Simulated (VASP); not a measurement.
# CrO2 in VASP: a series of runs

Aim: see how the results for CrO2 move with the level of theory and the settings. Levels: PBE, PBEsol, LDA, r2SCAN. Tasks: single point.

All numbers are computed with VASP 6.6.1; they aren't measurements. Logs are shortened: lines on timing, memory, paths and dates and some standing lists are left out, and cuts for length are marked.

### 1 The cell of the first run

The cell holds a slab with vacuum, 3 atoms: a = 2.620 Å, b = 2.620 Å, c = 28.815 Å, α = 90.00°, β = 90.00°, γ = 120.00°.

### 2 Single point, PBE

Contents of INCAR:

```
PREC = Accurate
ENCUT = 520
EDIFF = 1E-6
ISMEAR = -1
SIGMA = 0.02
LREAL = F
LASPH = T
NELM = 120
ALGO = Normal
ISIF = 2
LWAVE = F
LCHARG = T
LDIPOL = T
IDIPOL = 3
DIPOL = 0.5 0.5 0.312
GGA = PE
LELF = T
LVHAR = T
LVACPOTAV = T
NBANDS = 20
GGA_COMPAT = F
NELMDL = -8
```

Contents of KPOINTS:

```
regular mesh
0
Gamma
  12 12 1
```

Contents of POSCAR:

```
CrO2
1.0
    2.6201596038      0.0000000000      0.0000000000
   -1.3100798019      2.2691247789      0.0000000000
    0.0000000000      0.0000000000     28.8147732808
Cr O
1 2
Direct
    0.3333333333      0.6666666667      0.3123397818
    0.6666666667      0.3333333333      0.3524670742
    0.6666666667      0.3333333333      0.2722124894
```

Potentials or basis: VASP PAW PBE potentials, release 64 (Cr_sv, O).

On the command line:

```console
> cat potpaw_PBE.64/Cr_sv/POTCAR potpaw_PBE.64/O/POTCAR > POTCAR
> mpirun -np 1 vasp_std > vasp.out
```

OUTCAR:

```text
PREC = Accurate
   ENCUT = 520
   EDIFF = 1E-6
   ISMEAR = -1
   LREAL = F
   LASPH = T
   NELM = 120
   ISIF = 2
   GGA = PE
   NELMDL = -8

 ion  position               nearest neighbor table
   1  0.333  0.667  0.312-   2 1.90   3 1.90   2 1.90   3 1.90   2 1.90   3 1.90
   2  0.667  0.333  0.352-   1 1.90   1 1.90   1 1.90
   3  0.667  0.333  0.272-   1 1.90   1 1.90   1 1.90

  LATTYP: Found a hexagonal cell.
 ALAT       =     2.6201596038
 C/A-ratio  =    10.9973351391

  Lattice vectors:

 A1 = (   2.6201596038,   0.0000000000,   0.0000000000)
 A2 = (  -1.3100798019,   2.2691247789,   0.0000000000)
 A3 = (   0.0000000000,   0.0000000000,  28.8147732808)

Analysis of symmetry for initial positions (statically):
=====================================================================
 Subroutine PRICEL returns:
 Original cell was already a primitive cell.

 Routine SETGRP: Setting up the symmetry group for a
 hexagonal supercell.

 Subroutine GETGRP returns: Found 12 space group operations
 (whereof  6 operations were pure point group operations)
 out of a pool of 24 trial point group operations.

The static configuration has the point symmetry C_3v.
 The point group associated with its full space group is D_3h.

Analysis of symmetry for dynamics (positions and initial velocities):
=====================================================================
 Subroutine PRICEL returns:
 Original cell was already a primitive cell.

 Routine SETGRP: Setting up the symmetry group for a
 hexagonal supercell.

 Subroutine GETGRP returns: Found 12 space group operations
 (whereof  6 operations were pure point group operations)
 out of a pool of 24 trial point group operations.

The dynamic configuration has the point symmetry C_3v.
 The point group associated with its full space group is D_3h.

 Subroutine INISYM returns: Found 12 space group operations
 (whereof  6 operations are pure point group operations),
 and found     1 'primitive' translations

----------------------------------------------------------------------------------------

                                     Primitive cell

  volume of cell :     171.3173

  direct lattice vectors                    reciprocal lattice vectors
     2.620159604  0.000000000  0.000000000     0.381656140  0.220349275  0.000000000
    -1.310079802  2.269124779  0.000000000     0.000000000  0.440698550  0.000000000
     0.000000000  0.000000000 28.814773281     0.000000000  0.000000000  0.034704420

  length of vectors
     2.620159604  2.620159604 28.814773281     0.440698550  0.440698550  0.034704420

  position of ions in fractional coordinates (direct lattice)
     0.333333333  0.666666667  0.312339782
     0.666666667  0.333333333  0.352467074
     0.666666667  0.333333333  0.272212489

  ion indices of the primitive-cell ions
   primitive index   ion index
                 1           1
                 2           2
                 3           3

----------------------------------------------------------------------------------------

 KPOINTS: regular mesh

Automatic generation of k-mesh.
 Grid dimensions read from file:
 generate k-points for:   12   12    1

 Generating k-lattice:

  Cartesian coordinates                     Fractional coordinates (reciprocal lattice)
     0.031804678  0.018362440  0.000000000     0.083333333 -0.000000000  0.000000000
     0.000000000  0.036724879  0.000000000     0.000000000  0.083333333  0.000000000
     0.000000000  0.000000000  0.034704420     0.000000000  0.000000000  1.000000000

  Length of vectors
     0.036724879  0.036724879  0.034704420

  Shift w.r.t. Gamma in fractional coordinates (k-lattice)
     0.000000000  0.000000000  0.000000000

 Subroutine IBZKPT returns following result:
 ===========================================

 Found     19 irreducible k-points:

 Following reciprocal coordinates:
            Coordinates               Weight
  0.000000  0.000000  0.000000      1.000000
  0.083333  0.000000  0.000000      6.000000
  0.166667  0.000000  0.000000      6.000000
  0.250000  0.000000  0.000000      6.000000
  0.333333 -0.000000  0.000000      6.000000
  0.416667  0.000000  0.000000      6.000000
[... 11 lines left out ...]
  0.333333  0.250000  0.000000     12.000000
  0.333333  0.333333  0.000000      2.000000
   k-points           NKPTS =     19   k-points in BZ     NKDIM =     19   number of bands    NBANDS=     20
   number of dos      NEDOS =    301   number of ions     NIONS =      3
   total plane-waves  NPLWV =  86400
   dimension x,y,z NGX =    20 NGY =   20 NGZ =  216
   dimension x,y,z NGXF=    40 NGYF=   40 NGZF=  432
   ions per type =               1   2
   NGX,Y,Z   is equivalent  to a cutoff of  12.69, 12.69, 12.46 a.u.
   NGXF,Y,Z  is equivalent  to a cutoff of  25.38, 25.38, 24.92 a.u.
 SYSTEM =  unknown system
   PREC   = accura    normal or accurate (medium, high low for compatibility)
   ISTART =      0    job   : 0-new  1-cont  2-samecut
   ICHARG =      2    charge: 1-file 2-atom 10-const
   ISPIN  =      1    spin polarized calculation?
   LNONCOLLINEAR =      F non collinear calculations
   LSORBIT =      F    spin-orbit coupling
   LASPH  =      T    aspherical Exc in radial PAW
   ENCUT  =  520.0 eV  38.22 Ry    6.18 a.u.   4.87  4.87 53.58*2*pi/ulx,y,z
   NELM   =    120;   NELMIN=  2; NELMDL= -8     # of ELM steps
   EDIFF  = 0.1E-05   stopping-criterion for ELM
   LREAL  =      F    real-space projection
   EDIFFG = 0.1E-04   stopping-criterion for IOM
   NSW    =      0    number of steps for IOM
   IBRION =     -1    ionic relax: 0-MD 1-quasi-New 2-CG
   NFREE  =      0    steps in history (QN), initial steepest desc. (CG)
   ISIF   =      2    stress and relaxation
   ISYM   =      2    0-nonsym 1-usesym 2-fastsym
   POTIM  = 0.5000    time-step for ionic-motion
   TEBEG  =    0.0;   TEEND  =   0.0 temperature during run
   PSTRESS=    0.0 pullay stress
   NELECT =      26.0000    total number of electrons
   NUPDOWN=      -1.0000    fix difference up-down
   EMIN   =  10.00;   EMAX   =-10.00  energy-range for DOS
   EFERMI =   0.00;   METHOD = LEGACY
   ISMEAR =    -1;   SIGMA  =   0.02  broadening in eV -4-tet -1-fermi 0-gaus
   EFERMI_NEDOS =   21; number of points for ismear=-14 and -15
   IALGO  =     38    algorithm
   IMIX   =      4    mixing-type and parameters
     AMIX     =   0.40;   BMIX     =  1.00
     AMIX_MAG =   1.60;   BMIX_MAG =  1.00
  volume/ion in A,a.u.               =      57.11       385.37
  Fermi-wavevector in a.u.,A,eV,Ry     =   0.873237  1.650179 10.375027  0.762543
  Thomas-Fermi vector in A             =   1.992599
   LORBIT       =      0    0 simple, 1 ext, 2 COOP (PROOUT), +10 PAW based schemes
   GGA     = PE    functional components
   LHFCALC =     F    Hartree Fock is set to
   AEXX    =    0.0000 exact exchange contribution
   IVDW    =     0    specifies the selected vdW correction
   LEPSILON=     F    determine dielectric tensor
   LRPA    =     F    only Hartree local field effects (RPA)
 non-spin polarized calculation
  energy-cutoff  :      520.00
  volume of cell :      171.32
 maximum number of plane-waves:      4677
 NGX is ok and might be reduce to    20
   NGX =  9   NGY =  9   NGZ =107

 dipolmoment           0.000000      0.000000     -0.000014 electrons x Angstroem

 number of electron      26.0000018 magnetization

 dipolmoment           0.000000      0.000000      0.000006 electrons x Angstroem

 Free energy of the ion-electron system (eV)
  ---------------------------------------------------
  ext. energy  EPLUGINS =         0.00000000
  ---------------------------------------------------
  free energy    TOTEN  =       -24.80939165 eV

  energy without entropy =      -24.80939122  energy(sigma->0) =      -24.80939143

 E-fermi :  -4.7294     XC(G=0):  -2.3163

 val. band max:       -4.9205098582   @ k =   0.0000   0.0000   0.0000
 cond. band min:      -4.5245741482   @ k =   0.3333   0.3333   0.0000
 fundamental gap:      0.3959357100
 Fermi energy:        -4.7294440548

 k-point     1 :       0.0000    0.0000    0.0000
  band No.  band energies     occupation
      1     -77.9547      2.00000
      2     -49.2181      2.00000
      3     -49.0139      2.00000
      4     -49.0139      2.00000
      5     -25.4388      2.00000
      6     -23.6710      2.00000
[... 12 lines left out ...]
     19       2.0657      0.00000
     20       2.2785      0.00000

 k-point     2 :       0.0833    0.0000    0.0000
  band No.  band energies     occupation
      1     -77.9483      2.00000
      2     -49.2094      2.00000
      3     -49.0558      2.00000
      4     -49.0229      2.00000
      5     -25.3395      2.00000
      6     -23.6476      2.00000
[... 12 lines left out ...]
     19       2.2650      0.00000
     20       2.4984      0.00000

 k-point     3 :       0.1667    0.0000    0.0000
  band No.  band energies     occupation
      1     -77.9306      2.00000
      2     -49.1855      2.00000
      3     -49.1695      2.00000
      4     -49.0473      2.00000
      5     -25.0647      2.00000
      6     -23.5820      2.00000
[... 12 lines left out ...]
     19       2.8542      0.00000
     20       3.1377      0.00000

 k-point     4 :       0.2500    0.0000    0.0000
  band No.  band energies     occupation
      1     -77.9064      2.00000
      2     -49.3228      2.00000
      3     -49.1528      2.00000
      4     -49.0807      2.00000
      5     -24.6802      2.00000
      6     -23.4882      2.00000
[... 314 lines left out ...]
 k-point    18 :       0.3333    0.2500    0.0000
  band No.  band energies     occupation
      1     -77.8487      2.00000
      2     -49.5178      2.00000
      3     -49.3236      2.00000
      4     -49.0748      2.00000
      5     -23.7347      2.00000
      6     -23.2176      2.00000
[... 12 lines left out ...]
     19       8.8630      0.00000
     20       8.9460      0.00000

 k-point    19 :       0.3333    0.3333    0.0000
  band No.  band energies     occupation
      1     -77.8454      2.00000
      2     -49.4752      2.00000
      3     -49.3918      2.00000
      4     -49.0703      2.00000
      5     -23.6818      2.00000
      6     -23.1971      2.00000
[... 12 lines left out ...]
     19      10.2860      0.00000
     20      10.4033      0.00000

------------------------ aborting loop because EDIFF is reached ----------------------------------------

  FORCE on cell =-STRESS in cart. coord.  units (eV):
  Direction    XX          YY          ZZ          XY          YZ          ZX
  --------------------------------------------------------------------------------------
  -------------------------------------------------------------------------------------
  Total       -0.2048775     -0.2048775     -0.2354798      0.0000000      0.0000000      0.0000000
  in kB       -1.9160351     -1.9160351     -2.2022311      0.0000000      0.0000000      0.0000000
  external PRESSURE =      -2.0114337 kB  Pullay stress =       0.0000000 kB

 VOLUME and BASIS-vectors are now :
 -----------------------------------------------------------------------------
  energy-cutoff  :      520.00
  volume of cell :      171.32
      direct lattice vectors                 reciprocal lattice vectors
     2.620159604  0.000000000  0.000000000     0.381656140  0.220349275  0.000000000
    -1.310079802  2.269124779  0.000000000     0.000000000  0.440698550  0.000000000
     0.000000000  0.000000000 28.814773281     0.000000000  0.000000000  0.034704420

 POSITION                                       TOTAL-FORCE (eV/Angst)
 -----------------------------------------------------------------------------------
     -0.00000      1.51275      9.00000         0.000000     -0.000000      0.000000
      1.31008      0.75637     10.15626        -0.000000      0.000000      0.017441
      1.31008      0.75637      7.84374        -0.000000      0.000000     -0.017441
 -----------------------------------------------------------------------------------
    total drift:                                0.000001     -0.000000      0.000392

  FREE ENERGIE OF THE ION-ELECTRON SYSTEM (eV)
  ---------------------------------------------------
  free  energy   TOTEN  =       -24.8093916504 eV

  energy  without entropy=      -24.8093912188  energy(sigma->0) =      -24.80939143

 vacuum level on the upper side and lower side of the slab         2.337         2.337
```

Wall time 3.1 min (1 thread of Intel Xeon Platinum 8375C at 2.90GHz (Ice Lake), shared host); peak memory 0.3 GiB.

What came out:

- Free energy: -24.8094 eV
- Largest force: 0.017 eV/Å
- Band gap on the k mesh: 0.40 eV (least direct gap 1.62 eV)

Forces on the atoms (eV/Å):
```
Cr   0.000  0.000  0.000
O    0.000  0.000  0.017
O    0.000  0.000 -0.017
```

Levels at points of the mesh, in eV from the valence-band top:
| k point | band 9 | band 10 | band 11 | band 12 | band 13 | band 14 | band 15 | band 16 | band 17 | band 18 |
| --- | --- | --- | --- | --- | --- | --- | --- | --- | --- | --- |
| (0.00, 0.00, 0.00) | -4.62 | -3.27 | -3.27 | -2.60 | 0.00 | 1.64 | 1.64 | 1.70 | 1.70 | 6.31 |
| (0.50, 0.00, 0.00) | -5.37 | -4.88 | -3.05 | -2.62 | -1.12 | 1.03 | 1.30 | 2.66 | 3.15 | 10.93 |

Caveat: the run has no spin polarisation.

(Continued in part 2 of 2.)
